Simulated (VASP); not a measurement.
# Zr: single point with LDA

Zr, a slab with vacuum:

```
Zr
1.0
     3.14358    0.00000    0.00000
    -1.57179    2.72242    0.00000
     0.00000    0.00000   23.64000
Zr
4
Direct
  0.83333 0.16667 0.33841
  0.16667 0.83333 0.44614
  0.83333 0.16667 0.55386
  0.16667 0.83333 0.66159
```

```yaml
Program: VASP 6.6.1
Task: single point
Functional: LDA
Potentials_or_basis: VASP PAW LDA potentials, release 64 (Zr_sv)
Cutoff: 520 eV
k_mesh: 15 × 15 × 1
Occupations: fermi-dirac, width 0.1 eV
Spin: no spin polarisation
Dipole_correction: yes
k_mesh_for_the_DOS: 23 × 23 × 1
Occupations_for_the_DOS: tetrahedron
Further_INCAR_settings: ALGO = Normal; EDIFF = 1e-06
```

```yaml
Valence_electrons_inside_the_program's_atomic_spheres: Zr 9.86, 9.93 (each value once)
```

Levels at points of the mesh, in eV from the Fermi level:
| k point | band 20 | band 21 | band 22 | band 23 | band 24 | band 25 | band 26 | band 27 | band 28 |
| --- | --- | --- | --- | --- | --- | --- | --- | --- | --- |
| (0.00, 0.00, 0.00) | -3.13 | -0.18 | -0.02 | 0.47 | 0.71 | 0.89 | 0.91 | 0.93 | 0.95 |

Wall time 5 min on 1 thread of AMD EPYC 9R45 96-Core Processor (Zen 5), on a shared host, peak memory 0.34 GiB.
